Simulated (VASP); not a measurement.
# Si (Cmcm) in VASP: further runs

Si is run at these levels: LDA; tasks: single point.

All numbers are computed with VASP 6.6.1; they aren't measurements. Logs are shortened: lines on timing, memory, paths and dates and some standing lists are left out, and cuts for length are marked.

**1. The cell of the first run**

Symmetry: Cmcm, No. 63, orthorhombic system. The conventional cell has a = 3.229 Å, b = 9.045 Å, c = 12.570 Å, α = 90.00°, β = 90.00°, γ = 90.00°. Si (site symmetry m) has 4 Si at 1.99 to 2.13 Å within 2.6 Å. Si (site symmetry m) has 4 Si at 2.03 to 2.33 Å within 2.7 Å. Within 2.6 Å of Si (site symmetry m) lie 4 Si at 1.99 to 2.34 Å.

**2. Single point, LDA**

INCAR reads:

```
SYSTEM = Si
PREC     = Accurate       ! precision mode
ENCUT    = 520            ! plane-wave cutoff, eV
EDIFF    = 1E-6           ! SCF threshold, eV
ISMEAR   = 0              ! smearing method
SIGMA    = 0.03           ! smearing width, eV
LREAL    = .False.        ! projectors in reciprocal space
LASPH    = .True.         ! aspherical terms in the spheres
NELM     = 100            ! most SCF steps
ALGO     = Normal         ! electronic algorithm
ISIF     = 2              ! what is computed and relaxed
LWAVE    = .False.        ! write WAVECAR
LCHARG   = .False.        ! write CHGCAR
NBANDS   = 36             ! bands
```

KPOINTS reads:

```
regular mesh
0
Gamma
  10 10 4
  0 0 0
```

POSCAR reads:

```
Si
1.0
    1.6147169115     -4.5225048409      0.0000000000
    1.6147169115      4.5225048409      0.0000000000
    0.0000000000      0.0000000000     12.5702440454
Si
12
Direct
    0.7570666288      0.2429333712      0.9449750226
    0.2429333712      0.7570666288      0.0550249774
    0.7570666288      0.2429333712      0.5550249774
    0.2429333712      0.7570666288      0.4449750226
    0.4287015211      0.5712984789      0.1572276936
    0.5712984789      0.4287015211      0.8427723064
    0.4287015211      0.5712984789      0.3427723064
    0.5712984789      0.4287015211      0.6572276936
    0.9711041075      0.0288958925      0.9092746508
    0.0288958925      0.9711041075      0.0907253492
    0.9711041075      0.0288958925      0.5907253492
    0.0288958925      0.9711041075      0.4092746508
```

Potentials or basis: VASP PAW LDA potentials, release 64 (Si).

Command:

```console
> cat potpaw_LDA.64/Si/POTCAR > POTCAR
> mpirun -np 1 vasp_std > vasp.out
```

OUTCAR:

```text
SYSTEM = Si
   PREC = Accurate
   ENCUT = 520
   EDIFF = 1E-6
   ISMEAR = 0
   LREAL = .False.
   LASPH = .True.
   NELM = 100
   ISIF = 2

 ion  position               nearest neighbor table
   1  0.757  0.243  0.945-   9 1.99   6 2.12   2 2.13   2 2.13  10 3.07   9 3.08   9 3.08
   2  0.243  0.757  0.055-  10 1.99   5 2.12   1 2.13   1 2.13   9 3.07  10 3.08  10 3.08
   3  0.757  0.243  0.555-  11 1.99   8 2.12   4 2.13   4 2.13  12 3.07  11 3.08  11 3.08
   4  0.243  0.757  0.445-  12 1.99   7 2.12   3 2.13   3 2.13  11 3.07  12 3.08  12 3.08
   5  0.429  0.571  0.157-  10 2.03  10 2.03   2 2.12   7 2.33
   6  0.571  0.429  0.843-   9 2.03   9 2.03   1 2.12   8 2.33
   7  0.429  0.571  0.343-  12 2.03  12 2.03   4 2.12   5 2.33
   8  0.571  0.429  0.657-  11 2.03  11 2.03   3 2.12   6 2.33
   9  0.971  0.029  0.909-   1 1.99   6 2.03   6 2.03  10 2.34   2 3.07   1 3.08   1 3.08
  10  0.029  0.971  0.091-   2 1.99   5 2.03   5 2.03   9 2.34   1 3.07   2 3.08   2 3.08
  11  0.971  0.029  0.591-   3 1.99   8 2.03   8 2.03  12 2.34   4 3.07   3 3.08   3 3.08
  12  0.029  0.971  0.409-   4 1.99   7 2.03   7 2.03  11 2.34   3 3.07   4 3.08   4 3.08

  LATTYP: Found a base centered orthorhombic cell.
 ALAT       =     3.2294338230
 B/A-ratio  =     2.8008035394
 C/A-ratio  =     3.8923987096

  Lattice vectors:

 A1 = (   1.6147169115,  -4.5225048409,   0.0000000000)
 A2 = (   1.6147169115,   4.5225048409,   0.0000000000)
 A3 = (   0.0000000000,   0.0000000000,  12.5702440454)

Analysis of symmetry for initial positions (statically):
=====================================================================
 Subroutine PRICEL returns:
 Original cell was already a primitive cell.

 Routine SETGRP: Setting up the symmetry group for a
 base centered orthorhombic supercell.

 Subroutine GETGRP returns: Found  8 space group operations
 (whereof  4 operations were pure point group operations)
 out of a pool of  8 trial point group operations.

The static configuration has the point symmetry C_2h.
 The point group associated with its full space group is D_2h.

Analysis of symmetry for dynamics (positions and initial velocities):
=====================================================================
 Subroutine PRICEL returns:
 Original cell was already a primitive cell.

 Routine SETGRP: Setting up the symmetry group for a
 base centered orthorhombic supercell.

 Subroutine GETGRP returns: Found  8 space group operations
 (whereof  4 operations were pure point group operations)
 out of a pool of  8 trial point group operations.

The dynamic configuration has the point symmetry C_2h.
[... 127 lines left out ...]
   ISYM   =      2    0-nonsym 1-usesym 2-fastsym
   POTIM  = 0.5000    time-step for ionic-motion
   TEBEG  =    0.0;   TEEND  =   0.0 temperature during run
   PSTRESS=    0.0 pullay stress
   NELECT =      48.0000    total number of electrons
   NUPDOWN=      -1.0000    fix difference up-down
   EMIN   =  10.00;   EMAX   =-10.00  energy-range for DOS
   EFERMI =   0.00;   METHOD = LEGACY
   ISMEAR =     0;   SIGMA  =   0.03  broadening in eV -4-tet -1-fermi 0-gaus
   EFERMI_NEDOS =   21; number of points for ismear=-14 and -15
   IALGO  =     38    algorithm
   IMIX   =      4    mixing-type and parameters
     AMIX     =   0.40;   BMIX     =  1.00
     AMIX_MAG =   1.60;   BMIX_MAG =  1.00
  volume/ion in A,a.u.               =      15.30       103.24
  Fermi-wavevector in a.u.,A,eV,Ry     =   1.046820  1.978204 14.909714  1.095833
  Thomas-Fermi vector in A             =   2.181675
   LORBIT       =      0    0 simple, 1 ext, 2 COOP (PROOUT), +10 PAW based schemes
   GGA     = CA    functional components
   LHFCALC =     F    Hartree Fock is set to
   AEXX    =    0.0000 exact exchange contribution
   IVDW    =     0    specifies the selected vdW correction
   LEPSILON=     F    determine dielectric tensor
   LRPA    =     F    only Hartree local field effects (RPA)
 non-spin polarized calculation
 Gauss-broadening in eV      SIGMA  =   0.03
  energy-cutoff  :      520.00
  volume of cell :      183.59
 maximum number of plane-waves:      4981
   NGX = 17   NGY = 17   NGZ = 47

 number of electron      48.0000002 magnetization

 Free energy of the ion-electron system (eV)
  ---------------------------------------------------
  ext. energy  EPLUGINS =         0.00000000
  ---------------------------------------------------
  free energy    TOTEN  =       -57.69864534 eV

  energy without entropy =      -57.69736462  energy(sigma->0) =      -57.69800498

 E-fermi :   9.0997     XC(G=0): -10.4674

 val. band max:        9.0936108852   @ k =   0.4000   0.1000   0.2500
 cond. band min:       9.1003973162   @ k =  -0.1000   0.1000   0.0000
 fundamental gap:      0.0067864311
 Fermi energy:         9.0997211652

 k-point     1 :       0.0000    0.0000    0.0000
  band No.  band energies     occupation
      1      -6.0210      2.00000
      2      -5.7795      2.00000
      3      -4.0060      2.00000
      4      -2.9879      2.00000
      5      -1.3205      2.00000
      6       0.0397      2.00000
[... 925 lines left out ...]
     35      12.9822      0.00000
     36      13.1296      0.00000

 [... further k-points ...]
[... 5 lines left out ...]
  --------------------------------------------------------------------------------------
  -------------------------------------------------------------------------------------
  Total       77.8078300     91.0342455     35.1226113      0.0000000      0.0000000      0.0000000
  in kB      679.0234091    794.4493978    306.5125358      0.0000000      0.0000000      0.0000000
  external PRESSURE =     593.3284476 kB  Pullay stress =       0.0000000 kB

 VOLUME and BASIS-vectors are now :
 -----------------------------------------------------------------------------
  energy-cutoff  :      520.00
  volume of cell :      183.59
      direct lattice vectors                 reciprocal lattice vectors
     1.614716911 -4.522504841  0.000000000     0.309651801 -0.110558201  0.000000000
     1.614716911  4.522504841  0.000000000     0.309651801  0.110558201  0.000000000
     0.000000000  0.000000000 12.570244045     0.000000000  0.000000000  0.079552950

 POSITION                                       TOTAL-FORCE (eV/Angst)
 -----------------------------------------------------------------------------------
      1.61472     -2.32517     11.87857         0.000000      2.550295     -0.607062
      1.61472      2.32517      0.69168         0.000000     -2.550295      0.607062
      1.61472     -2.32517      6.97680         0.000000      2.550295      0.607062
      1.61472      2.32517      5.59344         0.000000     -2.550295     -0.607062
      1.61472      0.64490      1.97639         0.000000      1.675261      5.063116
      1.61472     -0.64490     10.59385         0.000000     -1.675261     -5.063116
      1.61472      0.64490      4.30873         0.000000      1.675261     -5.063116
      1.61472     -0.64490      8.26151         0.000000     -1.675261      5.063116
      1.61472     -4.26114     11.42980         0.000000     -0.967023      1.749886
      1.61472      4.26114      1.14044         0.000000      0.967023     -1.749886
      1.61472     -4.26114      7.42556         0.000000     -0.967023     -1.749886
      1.61472      4.26114      5.14468         0.000000      0.967023      1.749886
 -----------------------------------------------------------------------------------
    total drift:                               -0.000000     -0.000000      0.000000

  FREE ENERGIE OF THE ION-ELECTRON SYSTEM (eV)
  ---------------------------------------------------
  free  energy   TOTEN  =       -57.6986453405 eV

  energy  without entropy=      -57.6973646153  energy(sigma->0) =      -57.69800498
```

OSZICAR:

```text
N       E                     dE             d eps       ncg     rms          rms(c)
DAV:   1     0.137055036484E+03    0.13706E+03   -0.19313E+04  6696   0.114E+03
DAV:   2    -0.517764237732E+02   -0.18883E+03   -0.17544E+03  8312   0.181E+02
DAV:   3    -0.624049803687E+02   -0.10629E+02   -0.10368E+02  8776   0.391E+01
DAV:   4    -0.626667734754E+02   -0.26179E+00   -0.26051E+00  8632   0.737E+00
DAV:   5    -0.626758220242E+02   -0.90485E-02   -0.90385E-02  8796   0.127E+00    0.194E+01
DAV:   6    -0.587436466196E+02    0.39322E+01   -0.40990E+00  7484   0.752E+00    0.118E+01
DAV:   7    -0.577180841872E+02    0.10256E+01   -0.39380E+00  8100   0.696E+00    0.257E+00
DAV:   8    -0.577051892991E+02    0.12895E-01   -0.37583E-01  7700   0.269E+00    0.130E+00
DAV:   9    -0.577006451740E+02    0.45441E-02   -0.34114E-02  8296   0.810E-01    0.403E-01
DAV:  10    -0.576987207213E+02    0.19245E-02   -0.13343E-02  7576   0.433E-01    0.141E-01
DAV:  11    -0.576986354490E+02    0.85272E-04   -0.14310E-03  7808   0.168E-01    0.730E-02
DAV:  12    -0.576986412374E+02   -0.57884E-05   -0.16747E-04  8652   0.506E-02    0.357E-02
DAV:  13    -0.576986471357E+02   -0.58983E-05   -0.36317E-05  7960   0.259E-02    0.872E-03
DAV:  14    -0.576986453096E+02    0.18261E-05   -0.35363E-06  7648   0.777E-03    0.535E-03
DAV:  15    -0.576986453405E+02   -0.30839E-07   -0.74596E-07  4472   0.350E-03
   1 F= -.57698645E+02 E0= -.57698005E+02  d E =-.128073E-02
```

Run time: 6.1 min. Hardware: 1 thread of Intel Xeon 6975P-C (Granite Rapids), shared host; peak memory 0.52 GiB.

Results:

| Quantity | Value |
| --- | --- |
| Free energy | -57.6986 eV |
| Pressure | 59.3 GPa |
| Largest force | 5.333 eV/Å |
| Band gap on the k mesh | zero (bands 24 and 25 overlap by 0.86 eV) |

Forces in eV/Å, atoms in the order of the input:
```
Si   0.000  2.550 -0.607
Si   0.000 -2.550  0.607
Si   0.000  2.550  0.607
Si   0.000 -2.550 -0.607
Si   0.000  1.675  5.063
Si   0.000 -1.675 -5.063
Si   0.000  1.675 -5.063
Si   0.000 -1.675  5.063
Si   0.000 -0.967  1.750
Si   0.000  0.967 -1.750
Si   0.000 -0.967 -1.750
Si   0.000  0.967  1.750
```

Levels at points of the mesh, in eV from the Fermi level:
| k point | band 20 | band 21 | band 22 | band 23 | band 24 | band 25 | band 26 | band 27 | band 28 | band 29 |
| --- | --- | --- | --- | --- | --- | --- | --- | --- | --- | --- |
| (0.00, 0.00, 0.00) | -1.68 | -1.45 | -1.40 | -1.01 | -0.55 | -0.38 | 0.28 | 1.30 | 1.56 | 1.58 |
| (0.50, 0.00, 0.00) | -3.85 | -3.08 | -2.70 | -2.04 | -1.38 | 0.11 | 0.24 | 0.26 | 0.92 | 1.51 |
| (0.50, 0.50, 0.00) | -1.02 | -1.01 | -0.85 | 0.38 | 0.49 | 0.52 | 0.98 | 0.99 | 1.09 | 1.78 |
| (0.00, 0.00, 0.50) | -1.97 | -1.50 | -1.50 | -0.78 | -0.78 | 0.35 | 0.35 | 1.30 | 1.30 | 1.91 |
| (0.50, 0.00, 0.50) | -4.10 | -2.69 | -2.69 | -1.74 | -1.74 | 0.44 | 0.44 | 0.88 | 0.88 | 1.24 |
| (0.50, 0.50, 0.50) | -1.36 | -0.82 | -0.82 | 0.28 | 0.28 | 0.77 | 0.77 | 1.18 | 1.18 | 2.16 |

Caveat: the stress differs along the axes, from 31 to 79 GPa; forces of over 1 eV/Å act on the atoms, so gaps and moduli don't describe the material at rest.

**3. Single point, LDA**

This run uses another cell than the first one, of 16.68 Å³/atom.

INCAR reads:

```
SYSTEM = Si
ALGO     = Normal         ! electronic algorithm
EDIFF    = 1E-7           ! SCF threshold, eV
ENCUT    = 520            ! plane-wave cutoff, eV
GGA      = CA             ! functional
ISIF     = 2              ! what is computed and relaxed
ISMEAR   = 0              ! smearing method
LASPH    = .TRUE.         ! aspherical terms in the spheres
LCHARG   = .FALSE.        ! write CHGCAR
LREAL    = .FALSE.        ! projectors in reciprocal space
LWAVE    = .FALSE.        ! write WAVECAR
NBANDS   = 36             ! bands
NELM     = 100            ! most SCF steps
PREC     = Accurate       ! precision mode
SIGMA    = 0.03           ! smearing width, eV
```

KPOINTS reads:

```
k-points
0
G
  10 10 4
  0 0 0
```

Changes to POSCAR since step 2:

```diff
@@ -2,4 +2,4 @@
 1.0
-    1.6147169115     -4.5225048409      0.0000000000
-    1.6147169115      4.5225048409      0.0000000000
+    1.6859544223     -4.7220271133      0.0000000000
+    1.6859544223      4.7220271133      0.0000000000
     0.0000000000      0.0000000000     12.5702440454
```

Potentials or basis: VASP PAW LDA potentials, release 64 (Si).

Command:

```console
> cat potpaw_LDA.64/Si/POTCAR > POTCAR
> mpirun -np 1 vasp_std > vasp.out
```

It took 9.9 min on 1 thread of Intel Xeon 6975P-C (Granite Rapids), shared host; peak memory 0.57 GiB.

Results (log left out):

```yaml
Free_energy: -63.8509 eV
Pressure: 36.8 GPa
Largest_force: 3.241 eV/Å
Band_gap_on_the_k_mesh: zero (bands 24 and 25 overlap by 0.55 eV)
```

Forces on the atoms (eV/Å):
```
Si   0.000  1.375 -0.399
Si   0.000 -1.375  0.399
Si   0.000  1.375  0.399
Si   0.000 -1.375 -0.399
Si   0.000  0.973  3.091
Si   0.000 -0.973 -3.091
Si   0.000  0.973 -3.091
Si   0.000 -0.973  3.091
Si   0.000 -0.427  1.001
Si   0.000  0.427 -1.001
Si   0.000 -0.427 -1.001
Si   0.000  0.427  1.001
```

Stress tensor (GPa, compression positive):
```
43.31  0.00  0.00
 0.00 49.89  0.00
 0.00  0.00 17.24
```

Levels at points of the mesh, in eV from the Fermi level:
| k point | band 21 | band 22 | band 23 | band 24 | band 25 | band 26 | band 27 | band 28 |
| --- | --- | --- | --- | --- | --- | --- | --- | --- |
| (0.00, 0.00, 0.00) | -1.72 | -1.33 | -1.31 | -0.81 | -0.25 | 0.78 | 1.27 | 1.30 |
| (0.50, 0.00, 0.00) | -3.12 | -2.72 | -2.25 | -1.58 | 0.25 | 0.41 | 0.44 | 0.85 |
| (0.50, 0.50, 0.00) | -1.23 | -1.20 | 0.02 | 0.26 | 0.37 | 0.50 | 1.20 | 1.35 |
| (0.00, 0.00, 0.50) | -1.77 | -1.77 | -1.07 | -1.07 | 0.50 | 0.50 | 1.20 | 1.20 |
| (0.50, 0.00, 0.50) | -2.71 | -2.71 | -1.95 | -1.95 | 0.56 | 0.56 | 1.00 | 1.00 |
| (0.50, 0.50, 0.50) | -1.17 | -1.17 | 0.14 | 0.14 | 0.30 | 0.30 | 1.28 | 1.28 |

Caveat: the stress differs along the axes, from 17 to 50 GPa; semilocal functionals underestimate gaps, and a narrow one can read as zero; forces of over 1 eV/Å act on the atoms, so gaps and moduli don't describe the material at rest.

The gap in the log of VASP goes by the Fermi energy; the results here count the filled bands.